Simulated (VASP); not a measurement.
Set up this calculation in VASP 6.6.1, as the native input.

- Task: single point
- Functional: PBE
- Potentials or basis: VASP PAW PBE potentials, release 64 (Ti_sv, Co)
- Cutoff: 520 eV
- k mesh: 10 × 10 × 10
- Occupations: gaussian, width 0.1 eV
- Spin: collinear spin, ferrimagnetic start
- Starting moments: [-0.3, -0.3, 0.86, 0.86, 0.86, 0.86] μB
- Dipole correction: no
- Further INCAR settings: ALGO = Fast; EDIFF = 1e-06; NBANDS = 43

The structure of TiCo2 lies in POSCAR:

```
TiCo2
1.0
    0.0000000000      3.3288328674      3.3288328674
    3.3288328674      0.0000000000      3.3288328674
    3.3288328674      3.3288328674      0.0000000000
Ti Co
2 4
Direct
    0.5000000000      0.5000000000      0.5000000000
    0.7500000000      0.7500000000      0.7500000000
    0.1250000000      0.1250000000      0.1250000000
    0.6250000000      0.1250000000      0.1250000000
    0.1250000000      0.1250000000      0.6250000000
    0.1250000000      0.6250000000      0.1250000000
```

One way to write it, as run:

INCAR

```
SYSTEM = TiCo2
PREC = Accurate ; ENCUT = 520
EDIFF = 1E-6 ; ISMEAR = 0
SIGMA = 0.1 ; LREAL = .FALSE.
LASPH = .TRUE. ; NELM = 150
ALGO = Fast ; ISIF = 2
LWAVE = .FALSE. ; LCHARG = .FALSE.
ISPIN = 2 ; MAGMOM = -0.3 -0.3 0.86 0.86 0.86 0.86
LORBIT = 11 ; LMAXMIX = 4
GGA = PE ; NBANDS = 43
```

KPOINTS

```
Automatic mesh
0
G
  10 10 10
  0 0 0
```

Potentials or basis: VASP PAW PBE potentials, release 64 (Ti_sv, Co).

Launch:

```sh
$ cat potpaw_PBE.64/Ti_sv/POTCAR potpaw_PBE.64/Co/POTCAR > POTCAR
$ mpirun -np 1 vasp_std > vasp.out
```

Results of the run:

- Pressure: -1.6 GPa
- Net moment: 1.27 μB per cell
- Site moments: Ti -0.17; Co +0.43 μB
- Valence electrons inside the program's atomic spheres: Ti 10.20; Co 8.43

It took 6.3 min on 1 thread of Intel(R) Xeon(R) 6975P-C (Granite Rapids), on a shared host, peak memory 0.38 GiB.
